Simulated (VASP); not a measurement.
# SiHC (P4_2/mmc) in VASP: a series of runs

SiHC is run at these levels: PBE; tasks: single point.

Everything below comes from runs of VASP 6.6.1. Logs are shortened: lines on timing, memory, paths and dates and some standing lists are left out, and cuts for length are marked.

## 1. The cell of the first run

It takes space group P4_2/mmc (No. 131, tetragonal). The conventional cell has a = 2.990 Å, b = 2.990 Å, c = 5.452 Å, α = 90.00°, β = 90.00°, γ = 90.00°. Within 2.8 Å of Si (site symmetry -4m2) lie 4 C at 2.02 Å and 8 H at 2.52 Å and 2 Si at 2.73 Å. H (site symmetry mmm) has 2 C at 1.50 Å within 2.0 Å. Within 2.1 Å of C (site symmetry mmm) lie 2 H at 1.50 Å and 4 Si at 2.02 Å.

The cell was generated, and may not be a known phase.

## 2. Single point, PBE, collinear spin

Input file INCAR:

```
  PREC = Accurate
  ENCUT = 600
  EDIFF = 1E-6
  ISMEAR = 0
  SIGMA = 0.1
  LREAL = False
  LASPH = True
  NELM = 200
  ALGO = Normal
  ISIF = 2
  LWAVE = False
  LCHARG = True
  ISPIN = 2
  MAGMOM = 0 0 0 0 1 1
  LORBIT = 11
  GGA = PE
  LELF = True
  LVHAR = True
  NBANDS = 22
  GGA_COMPAT = False
```

Input file KPOINTS:

```
Automatic mesh
0
Gamma
  6 6 4
```

Input file POSCAR:

```
SiHC
1.0
    2.9902825451      0.0000000000      0.0000000000
    0.0000000000      2.9902825451      0.0000000000
    0.0000000000      0.0000000000      5.4515986278
Si H C
2 2 2
Direct
    0.0000000000      0.0000000000      0.7500000000
    0.0000000000      0.0000000000      0.2500000000
    0.5000000000      0.5000000000      0.0000000000
    0.5000000000      0.5000000000      0.5000000000
    0.5000000000      0.0000000000      0.5000000000
    0.0000000000      0.5000000000      0.0000000000
```

Potentials or basis: VASP PAW PBE potentials, release 64 (Si, H, C).

Run with:

```
$ cat potpaw_PBE.64/Si/POTCAR potpaw_PBE.64/H/POTCAR potpaw_PBE.64/C/POTCAR > POTCAR
$ mpirun -np 1 vasp_std > vasp.out
```

OUTCAR:

```text
PREC = Accurate
   ENCUT = 600
   EDIFF = 1E-6
   ISMEAR = 0
   LREAL = False
   LASPH = True
   NELM = 200
   ISIF = 2
   ISPIN = 2
   LORBIT = 11
   GGA = PE

 ion  position               nearest neighbor table
   1  0.000  0.000  0.750-   5 2.02   6 2.02   6 2.02   5 2.02   2 2.73   2 2.73
   2  0.000  0.000  0.250-   5 2.02   6 2.02   6 2.02   5 2.02   1 2.73   1 2.73
   3  0.500  0.500  0.000-
   4  0.500  0.500  0.500-
   5  0.500  0.000  0.500-   1 2.02   2 2.02   1 2.02   2 2.02
   6  0.000  0.500  0.000-   1 2.02   2 2.02   1 2.02   2 2.02

  LATTYP: Found a simple tetragonal cell.
 ALAT       =     2.9902825451
 C/A-ratio  =     1.8231048557

  Lattice vectors:

 A1 = (   2.9902825451,   0.0000000000,   0.0000000000)
 A2 = (   0.0000000000,   2.9902825451,   0.0000000000)
 A3 = (   0.0000000000,   0.0000000000,   5.4515986278)

Analysis of symmetry for initial positions (statically):
=====================================================================
 Subroutine PRICEL returns:
 Original cell was already a primitive cell.

 Routine SETGRP: Setting up the symmetry group for a
 simple tetragonal supercell.

 Subroutine GETGRP returns: Found 16 space group operations
 (whereof  8 operations were pure point group operations)
 out of a pool of 16 trial point group operations.

The static configuration has the point symmetry D_2h.
 The point group associated with its full space group is D_4h.

Analysis of symmetry for dynamics (positions and initial velocities):
=====================================================================
 Subroutine PRICEL returns:
 Original cell was already a primitive cell.

 Routine SETGRP: Setting up the symmetry group for a
 simple tetragonal supercell.

 Subroutine GETGRP returns: Found 16 space group operations
 (whereof  8 operations were pure point group operations)
 out of a pool of 16 trial point group operations.

The dynamic configuration has the point symmetry D_2h.
 The point group associated with its full space group is D_4h.

Analysis of structural, dynamic, and magnetic symmetry:
=====================================================================
 Subroutine PRICEL returns:
 Original cell was already a primitive cell.

 Routine SETGRP: Setting up the symmetry group for a
 simple tetragonal supercell.

 Subroutine GETGRP returns: Found 16 space group operations
 (whereof  8 operations were pure point group operations)
 out of a pool of 16 trial point group operations.

The overall configuration has the point symmetry D_2h.
 The point group associated with its full space group is D_4h.

 Subroutine INISYM returns: Found 16 space group operations
 (whereof  8 operations are pure point group operations),
 and found     1 'primitive' translations

----------------------------------------------------------------------------------------

                                     Primitive cell

  volume of cell :      48.7470

  direct lattice vectors                    reciprocal lattice vectors
     2.990282545  0.000000000  0.000000000     0.334416559  0.000000000  0.000000000
     0.000000000  2.990282545  0.000000000     0.000000000  0.334416559  0.000000000
     0.000000000  0.000000000  5.451598628     0.000000000  0.000000000  0.183432433

  length of vectors
     2.990282545  2.990282545  5.451598628     0.334416559  0.334416559  0.183432433

  position of ions in fractional coordinates (direct lattice)
     0.000000000  0.000000000  0.750000000
     0.000000000  0.000000000  0.250000000
     0.500000000  0.500000000  0.000000000
     0.500000000  0.500000000  0.500000000
     0.500000000  0.000000000  0.500000000
     0.000000000  0.500000000  0.000000000

  ion indices of the primitive-cell ions
   primitive index   ion index
                 1           1
                 2           2
                 3           3
                 4           4
                 5           5
                 6           6

----------------------------------------------------------------------------------------

 KPOINTS: Automatic mesh

Automatic generation of k-mesh.
 Grid dimensions read from file:
 generate k-points for:    6    6    4

 Generating k-lattice:

  Cartesian coordinates                     Fractional coordinates (reciprocal lattice)
     0.055736093  0.000000000  0.000000000     0.166666667  0.000000000  0.000000000
     0.000000000  0.055736093  0.000000000     0.000000000  0.166666667  0.000000000
     0.000000000  0.000000000  0.045858108     0.000000000  0.000000000  0.250000000

  Length of vectors
     0.055736093  0.055736093  0.045858108

  Shift w.r.t. Gamma in fractional coordinates (k-lattice)
     0.000000000  0.000000000  0.000000000

 Subroutine IBZKPT returns following result:
 ===========================================

 Found     30 irreducible k-points:

 Following reciprocal coordinates:
            Coordinates               Weight
  0.000000  0.000000  0.000000      1.000000
  0.166667  0.000000  0.000000      4.000000
  0.333333  0.000000  0.000000      4.000000
  0.500000  0.000000  0.000000      2.000000
  0.166667  0.166667  0.000000      4.000000
  0.333333  0.166667  0.000000      8.000000
[... 16 lines left out ...]
  0.333333  0.000000  0.500000      4.000000
  0.500000  0.000000  0.500000      2.000000
 [... further k-points ...]
   k-points           NKPTS =     30   k-points in BZ     NKDIM =     30   number of bands    NBANDS=     22
   number of dos      NEDOS =    301   number of ions     NIONS =      6
   total plane-waves  NPLWV =  27648
   dimension x,y,z NGX =    24 NGY =   24 NGZ =   48
   dimension x,y,z NGXF=    48 NGYF=   48 NGZF=   96
   ions per type =               2   2   2
   NGX,Y,Z   is equivalent  to a cutoff of  13.34, 13.34, 14.64 a.u.
   NGXF,Y,Z  is equivalent  to a cutoff of  26.69, 26.69, 29.28 a.u.
 SYSTEM =  unknown system
   PREC   = accura    normal or accurate (medium, high low for compatibility)
   ISTART =      0    job   : 0-new  1-cont  2-samecut
   ICHARG =      2    charge: 1-file 2-atom 10-const
   ISPIN  =      2    spin polarized calculation?
   LNONCOLLINEAR =      F non collinear calculations
   LSORBIT =      F    spin-orbit coupling
   LASPH  =      T    aspherical Exc in radial PAW
   ENCUT  =  600.0 eV  44.10 Ry    6.64 a.u.   5.97  5.97 10.89*2*pi/ulx,y,z
   NELM   =    200;   NELMIN=  2; NELMDL= -5     # of ELM steps
   EDIFF  = 0.1E-05   stopping-criterion for ELM
   LREAL  =      F    real-space projection
   EDIFFG = 0.1E-04   stopping-criterion for IOM
   NSW    =      0    number of steps for IOM
   IBRION =     -1    ionic relax: 0-MD 1-quasi-New 2-CG
   NFREE  =      0    steps in history (QN), initial steepest desc. (CG)
   ISIF   =      2    stress and relaxation
   ISYM   =      2    0-nonsym 1-usesym 2-fastsym
   POTIM  = 0.5000    time-step for ionic-motion
   TEBEG  =    0.0;   TEEND  =   0.0 temperature during run
   PSTRESS=    0.0 pullay stress
   NELECT =      18.0000    total number of electrons
   NUPDOWN=      -1.0000    fix difference up-down
   EMIN   =  10.00;   EMAX   =-10.00  energy-range for DOS
   EFERMI =   0.00;   METHOD = LEGACY
   ISMEAR =     0;   SIGMA  =   0.10  broadening in eV -4-tet -1-fermi 0-gaus
   EFERMI_NEDOS =   21; number of points for ismear=-14 and -15
   IALGO  =     38    algorithm
   IMIX   =      4    mixing-type and parameters
     AMIX     =   0.40;   BMIX     =  1.00
     AMIX_MAG =   1.60;   BMIX_MAG =  1.00
  volume/ion in A,a.u.               =       8.12        54.83
  Fermi-wavevector in a.u.,A,eV,Ry     =   1.174491  2.219465 18.768261  1.379428
  Thomas-Fermi vector in A             =   2.310887
   LORBIT       =     11    0 simple, 1 ext, 2 COOP (PROOUT), +10 PAW based schemes
   GGA     = PE    functional components
   LHFCALC =     F    Hartree Fock is set to
   AEXX    =    0.0000 exact exchange contribution
   IVDW    =     0    specifies the selected vdW correction
   LEPSILON=     F    determine dielectric tensor
   LRPA    =     F    only Hartree local field effects (RPA)
 spin polarized calculation
 Gauss-broadening in eV      SIGMA  =   0.10
  energy-cutoff  :      600.00
  volume of cell :       48.75
 maximum number of plane-waves:      1648
 NGX is ok and might be reduce to    24

 number of electron      18.0000003 magnetization      -0.0003568

 number of electron      18.0000003 magnetization       0.0000056

 Free energy of the ion-electron system (eV)
  ---------------------------------------------------
  ext. energy  EPLUGINS =         0.00000000
  ---------------------------------------------------
  free energy    TOTEN  =       -30.69638897 eV

  energy without entropy =      -30.69476799  energy(sigma->0) =      -30.69557848

 E-fermi :   9.2961     XC(G=0): -11.3180

 val. band max:        9.2759866164   @ k =   0.0000   0.0000   0.2500
 cond. band min:       9.4459383146   @ k =   0.1667   0.0000   0.5000
 fundamental gap:      0.1699516982
 Fermi energy:         9.2960969450

 spin component 1

 k-point     1 :       0.0000    0.0000    0.0000
  band No.  band energies     occupation
      1      -8.3401      1.00000
      2      -5.4932      1.00000
      3      -2.0851      1.00000
      4       5.0607      1.00000
      5       5.0607      1.00000
      6       5.4617      1.00000
[... 13 lines left out ...]
     20      20.0866      0.00000
     21      24.0081      0.00000

 k-point     2 :       0.1667    0.0000    0.0000
  band No.  band energies     occupation
      1      -7.9534      1.00000
      2      -5.1997      1.00000
      3      -1.6861      1.00000
      4       2.4125      1.00000
      5       4.5761      1.00000
      6       5.1283      1.00000
[... 13 lines left out ...]
     20      21.6937      0.00000
     21      21.7913      0.00000
[... 487 lines left out ...]
      5       2.9857      1.00000
      6       3.2209      1.00000
[... 13 lines left out ...]
     20      20.1461      0.00000
     21      21.1468      0.00000

 k-point    24 :       0.5000    0.0000    0.5000
  band No.  band energies     occupation
      1      -5.1590      1.00000
      2      -4.8876      1.00000
      3      -2.3748      1.00000
      4      -1.4922      1.00000
      5       3.5690      1.00000
      6       3.8146      1.00000
[... 13 lines left out ...]
     20      21.0303      0.00000
     21      21.6043      0.00000

 [... further k-points ...]

 spin component 2

 k-point     1 :       0.0000    0.0000    0.0000
  band No.  band energies     occupation
      1      -8.3401      1.00000
      2      -5.4932      1.00000
      3      -2.0851      1.00000
      4       5.0607      1.00000
      5       5.0607      1.00000
      6       5.4617      1.00000
[... 13 lines left out ...]
     20      20.0866      0.00000
     21      24.0081      0.00000

 k-point     2 :       0.1667    0.0000    0.0000
  band No.  band energies     occupation
      1      -7.9534      1.00000
      2      -5.1997      1.00000
      3      -1.6862      1.00000
      4       2.4125      1.00000
      5       4.5761      1.00000
      6       5.1283      1.00000
[... 13 lines left out ...]
     20      21.6937      0.00000
     21      21.7912      0.00000
[... 487 lines left out ...]
      5       2.9857      1.00000
      6       3.2209      1.00000
[... 13 lines left out ...]
     20      20.1460      0.00000
     21      21.1468      0.00000

 k-point    24 :       0.5000    0.0000    0.5000
  band No.  band energies     occupation
      1      -5.1590      1.00000
      2      -4.8876      1.00000
      3      -2.3748      1.00000
      4      -1.4922      1.00000
      5       3.5690      1.00000
      6       3.8147      1.00000
[... 13 lines left out ...]
     20      21.0302      0.00000
     21      21.6043      0.00000

 [... further k-points ...]

 [bands above 21 left out]

------------------------ aborting loop because EDIFF is reached ----------------------------------------

  FORCE on cell =-STRESS in cart. coord.  units (eV):
  Direction    XX          YY          ZZ          XY          YZ          ZX
  --------------------------------------------------------------------------------------
  -------------------------------------------------------------------------------------
  Total       -0.0458619     -0.0458619      0.0318337     -0.0000000      0.0000000      0.0000000
  in kB       -1.5073513     -1.5073513      1.0462833     -0.0000000      0.0000000      0.0000000
  external PRESSURE =      -0.6561398 kB  Pullay stress =       0.0000000 kB

 VOLUME and BASIS-vectors are now :
 -----------------------------------------------------------------------------
  energy-cutoff  :      600.00
  volume of cell :       48.75
      direct lattice vectors                 reciprocal lattice vectors
     2.990282545  0.000000000  0.000000000     0.334416559  0.000000000  0.000000000
     0.000000000  2.990282545  0.000000000     0.000000000  0.334416559  0.000000000
     0.000000000  0.000000000  5.451598628     0.000000000  0.000000000  0.183432433

 POSITION                                       TOTAL-FORCE (eV/Angst)
 -----------------------------------------------------------------------------------
      0.00000      0.00000      4.08870        -0.000000      0.000000      0.000000
      0.00000      0.00000      1.36290         0.000000      0.000000      0.000000
      1.49514      1.49514      0.00000        -0.000000     -0.000000     -0.000000
      1.49514      1.49514      2.72580        -0.000000     -0.000000     -0.000000
      1.49514      0.00000      2.72580        -0.000000     -0.000000     -0.000000
      0.00000      1.49514      0.00000        -0.000000     -0.000000     -0.000000
 -----------------------------------------------------------------------------------
    total drift:                                0.000000     -0.000000     -0.000000

  FREE ENERGIE OF THE ION-ELECTRON SYSTEM (eV)
  ---------------------------------------------------
  free  energy   TOTEN  =       -30.6963889658 eV

  energy  without entropy=      -30.6947679920  energy(sigma->0) =      -30.69557848

 total charge

# of ion       s       p       d       tot
------------------------------------------
    1        0.813   0.772   0.000   1.585
    2        0.813   0.772   0.000   1.585
    3        0.441   0.040   0.000   0.481
    4        0.441   0.040   0.000   0.481
    5        0.851   1.532   0.000   2.383
    6        0.851   1.532   0.000   2.383
--------------------------------------------------
tot          4.209   4.689   0.000   8.898

 magnetization (x)

# of ion       s       p       d       tot
------------------------------------------
    1        0.000   0.000   0.000   0.000
    2        0.000   0.000   0.000   0.000
    3        0.000   0.000   0.000   0.000
    4        0.000   0.000   0.000   0.000
    5       -0.000  -0.000   0.000  -0.000
    6       -0.000  -0.000   0.000  -0.000
--------------------------------------------------
tot          0.000  -0.000   0.000  -0.000
```

Run time: 71 s. Hardware: 1 thread of Intel Xeon 8481C, shared host; peak memory 0.22 GiB.

What came out:

- Free energy: -30.6964 eV
- Pressure: -0.1 GPa
- Band gap on the k mesh: zero (filled and empty bands overlap)
- Net moment: 0.00 μB per cell
- Valence electrons inside the program's atomic spheres: Si 1.58; H 0.48; C 2.38

Stress tensor (GPa, compression positive):
```
-0.15  0.00  0.00
 0.00 -0.15  0.00
 0.00  0.00  0.10
```

Levels at points of the mesh, in eV from the Fermi level:
Spin up:
```
           k point  band 6  band 7  band 8  band 9  band 10  band 11  band 12  band 13
(0.00, 0.00, 0.00)   -3.83   -2.00   -2.00   -1.61    -0.15     0.89     1.25     3.97
(0.50, 0.00, 0.00)   -7.19   -3.26   -1.31    1.02     1.37     3.15     3.51     3.61
(0.50, 0.50, 0.00)   -7.88   -5.97   -5.97   -3.37    -1.86    -1.86     2.01     6.02
(0.00, 0.00, 0.50)   -3.92   -2.65   -2.65   -0.37    -0.37     1.45     1.45     4.47
(0.50, 0.00, 0.50)   -5.48   -3.23   -2.32   -1.29    -0.40     2.02     3.46     4.04
(0.50, 0.50, 0.50)   -8.79   -6.54   -6.54    0.44     0.44     0.62     0.62     2.36
```
Spin down:
```
           k point  band 7  band 8  band 9  band 10  band 11  band 12
(0.00, 0.00, 0.00)   -2.00   -2.00   -1.61    -0.15     0.89     1.25
(0.50, 0.00, 0.00)   -3.26   -1.31    1.02     1.37     3.15     3.51
(0.50, 0.50, 0.00)   -5.97   -5.97   -3.37    -1.86    -1.86     2.01
(0.00, 0.00, 0.50)   -2.65   -2.65   -0.37    -0.37     1.45     1.45
(0.50, 0.00, 0.50)   -3.23   -2.32   -1.29    -0.40     2.02     3.46
(0.50, 0.50, 0.50)   -6.54   -6.54    0.44     0.44     0.62     0.62
```

[end of part 1 of 2]

The gap in the log of VASP goes by the Fermi energy; the results here count the filled bands.